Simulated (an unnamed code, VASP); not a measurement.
# Ga: VASP beside the unnamed code

```
Ga
1.0
     2.26150   -3.83050    0.00000
     2.26150    3.83050    0.00000
     0.00000    0.00000    4.52400
Ga
4
Direct
  0.84401 0.15599 0.08399
  0.65599 0.34401 0.58399
  0.15599 0.84401 0.91601
  0.34401 0.65599 0.41601
```

Alike in both runs: functional r2SCAN; k mesh 10 × 10 × 10; occupations gaussian, width 0.05 eV; no spin polarisation.

The unnamed code relaxed the structure, and its values are those at the end. VASP's run is a single point on that final structure, the one shown.

```csv
,VASP,unnamed code
version,VASP 6.6.1,unnamed code
potentials or method,"VASP PAW PBE potentials, release 64 (Ga_d)","scalar-relativistic, plane waves, PAW"
plane-wave cutoff (eV),520,500
valence electrons in the cell,52,52
```

```csv
,VASP,unnamed code,unnamed code less VASP
gap on the k mesh at the Fermi level (eV),none,none,-
pressure (GPa),-1.1,-1.2,-0.11
rms of the force components (eV/Å),0.005,0.002,-0.0031
```

VASP's potentials were made for PBE, not for r2SCAN. A gap of «none» marks a metal or a gap that the smearing closes. The unnamed code's warnings: stress scf threshold loose.

Time and hardware:

|  | VASP | unnamed code |
| --- | --- | --- |
| wall time | not given | 63 s |
| run on | 1 core | 1 thread |
| processor | Intel Xeon 6975P-C (Granite Rapids) | Intel Xeon 6975P-C (Granite Rapids) |
| launch command | `mpirun -np 1 vasp_std > vasp.out` | `dft run input.yaml --threads 1 --pin off --max-ram 2560MiB --backend cpu --events-out ev --progress --plain --runs-dir out` |

Each time is that of a single run on a shared host, so it is rough. The unnamed code's time covers its whole relaxation, of 2 steps. The unnamed code was a development build. These times show the scale of the cost.
